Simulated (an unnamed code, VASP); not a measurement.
## One calculation of TaN, two programs

Contents of POSCAR:

```
TaN
1.0
    0.0000000000      2.2113230000      2.2113230000
    2.2113230000      0.0000000000      2.2113230000
    2.2113230000      2.2113230000      0.0000000000
Ta N
1 1
Direct
    0.5000000000      0.5000000000      0.5000000000
    0.0000000000      0.0000000000      0.0000000000
```

The input INCAR.step1:

```
PREC = Accurate
ENCUT = 1460
ISMEAR = -1
SIGMA = 0.05
LREAL = False
LASPH = True
NELM = 200
LMAXMIX = 4
LDAU = True
LDAUTYPE = 2
LDAUL = 2 -1
LDAUU = 2 0
LDAUJ = 0 0
NBANDS = 16
GGA = PE
ALGO = Normal
EDIFF = 1E-5
LWAVE = True
LCHARG = False
GGA_COMPAT = False
```

INCAR.step2

```
PREC = Accurate
ENCUT = 1460
EDIFF = 1E-6
ISMEAR = -1
SIGMA = 0.05
LREAL = False
LASPH = True
NELM = 200
ALGO = Normal
ISIF = 2
LWAVE = False
LCHARG = False
LMAXMIX = 4
LDAU = True
LDAUTYPE = 2
LDAUL = 2 -1
LDAUU = 2 0
LDAUJ = 0 0
LDAUPRINT = 1
METAGGA = R2SCAN
LMIXTAU = True
NBANDS = 16
ISTART = 1
GGA_COMPAT = False
```

The input KPOINTS:

```
Automatic mesh
0
Gamma
  10 10 10
```

input.yaml

```yaml
crystal:
  lattice:
    - [0.0, 2.211323, 2.211323]
    - [2.211323, 0.0, 2.211323]
    - [2.211323, 2.211323, 0.0]
  atoms:
    - { symbol: Ta, position: [0.5, 0.5, 0.5] }
    - { symbol: "N", position: [0.0, 0.0, 0.0] }
hamiltonian:
  xc: r2scan
  pseudopotentials: { kind: paw }
  hubbard: { sites: [{ species: Ta, l: d, u_eff: 2.0 }] }
kpoints:
  mp_grid: { grid: [10, 10, 10] }
scf:
  occupations: { method: fermi_dirac, width: 0.05 }
  n_extra_bands: 6
output:
  forces: true
  stress: true
  eigenvalues: true
  dos: { projected: true, de: 0.05, nscf_kmesh: { grid: [15, 15, 15] } }
  write_density: true
  write_potential: true
  elf: true
  volumetric_format: npy
```

Alike in both runs: functional r2SCAN; k mesh 10 × 10 × 10; occupations fermi-dirac, width 0.05 eV; no spin polarisation; Hubbard terms Ta d U = 2.0 eV.

```csv
,VASP,unnamed code
version,VASP 6.6.1,unnamed code
potentials or method,"VASP PAW PBE potentials, release 64 (Ta_sv_GW, N_h)",unnamed-code PAW
plane-wave cutoff (eV),1460,500
valence electrons in the cell,18,18
task,single point,projected density of states
```

```csv
,VASP,unnamed code,unnamed code less VASP
gap on the k mesh at the Fermi level (eV),none,none,-
pressure (GPa),-0.6,-4.4,-3.78
```

VASP's potentials were made for PBE, not for r2SCAN. The programs project onto different local orbitals, so the same U acts differently, and such runs can settle in different states. A gap of «none» marks a metal or a gap that the smearing closes.

Spin-orbit coupling is off throughout.

How long it took:

- unnamed code: 3 s of wall time on 2 threads of an Intel Xeon Platinum 8375C (Ice Lake), started by `dft run input.yaml --threads 2 --pin off --max-ram 5632MiB --backend cpu --events-out ev --progress --plain --runs-dir out`.

Each time is that of a single run on a shared host, so it is rough. A run may also have computed things that aren't shown. The unnamed code was a development build. These times show the scale of the cost.
